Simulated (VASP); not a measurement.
Set up this calculation in VASP 6.6.1, as the native input.

* Task: single point
* Functional: PBE
* Potentials or basis: VASP PAW PBE potentials, release 64 (Si, O, C)
* Cutoff: 520 eV
* k mesh: 1 × 1 × 1
* Occupations: fermi-dirac, width 0.01 eV
* Spin: no spin polarisation
* Dipole correction: no
* Further INCAR settings: ALGO = Normal; EDIFF = 1e-06; NBANDS = 84

The structure of Si8CO16 (a cell with a defect) lies in POSCAR:

```
Si8CO16
1.0
    0.0000000000      5.0813926900      7.0944098900
    5.0813926900      0.0000000000      7.0944098900
    5.0813926900      5.0813926900      0.0000000000
Si O C
8 16 1
Direct
    0.3167295648      0.2312008096      0.3886095415
    0.7274418052      0.7407519944      0.9675516079
    0.0745161904      0.6777431186      0.0999247337
    0.5881286975      0.1441161220      0.6419373105
    0.4292781078      0.8104189753      0.3764329827
    0.8586602533      0.3326347173      0.9319277255
   -0.0036413446     -0.0238194974      0.3276364828
    0.4753294442      0.5110582630      0.7878027863
    0.1314530784      0.2796617432      0.6054268185
    0.5866265163      0.6966478756      0.1808239252
    0.4776179400      0.3427820407      0.7379869320
    0.9966911435      0.8235038903      0.2510239329
    0.4826810600      0.2205444101      0.4493341000
    0.8776290560      0.7575417732      1.0238784134
    0.2155755209      0.8542256832      0.3880672747
    0.6333194269      0.3920094892      0.9437742135
   -0.0642078084      0.1900426831      0.1529904407
    0.5378631766      0.6427602131      0.5755214103
    0.4121430651      0.0203815143      0.3297796576
    0.8522529852      0.5415434822      0.8652736013
    0.2436904865      0.6849721136      0.8957092645
    0.8326193821      0.0394658969      0.5449372045
    0.1943427563      0.4317063979      0.2162640065
    0.5729129460      0.9622813222      0.8229911777
    0.0564086815      0.1720470198      0.7221191021
```

These files were run (other wordings do the same):

INCAR

```
SYSTEM = Si8CO16
PREC     = Accurate       ! precision mode
ENCUT    = 520            ! plane-wave cutoff, eV
EDIFF    = 1E-6           ! SCF threshold, eV
ISMEAR   = -1             ! smearing method
SIGMA    = 0.01           ! smearing width, eV
LREAL    = .False.        ! projectors in reciprocal space
LASPH    = .True.         ! aspherical terms in the spheres
NELM     = 120            ! most SCF steps
ALGO     = Normal         ! electronic algorithm
ISIF     = 2              ! what is computed and relaxed
LWAVE    = .False.        ! write WAVECAR
LCHARG   = .True.         ! write CHGCAR
GGA      = PE             ! functional
LELF     = .True.         ! ELF
LVHAR    = .True.       
NBANDS   = 84             ! bands
GGA_COMPAT= .False.
```

KPOINTS

```
regular mesh
0
Gamma
  1 1 1
  0 0 0
```

Potentials or basis: VASP PAW PBE potentials, release 64 (Si, O, C).

The run is started by

```bash
$ cat potpaw_PBE.64/Si/POTCAR potpaw_PBE.64/O/POTCAR potpaw_PBE.64/C/POTCAR > POTCAR
$ mpirun -np 1 vasp_gam > vasp.out
```

Results of the run:

* Pressure: 2.3 GPa
* Largest force: 0.237 eV/Å

Caveat: the k points lie up to 0.98 Å⁻¹ apart, too coarse for converged energies, forces and pressures.

Wall time 120 s on 1 thread of Intel Xeon 8481C, on a shared host, peak memory 0.56 GiB.
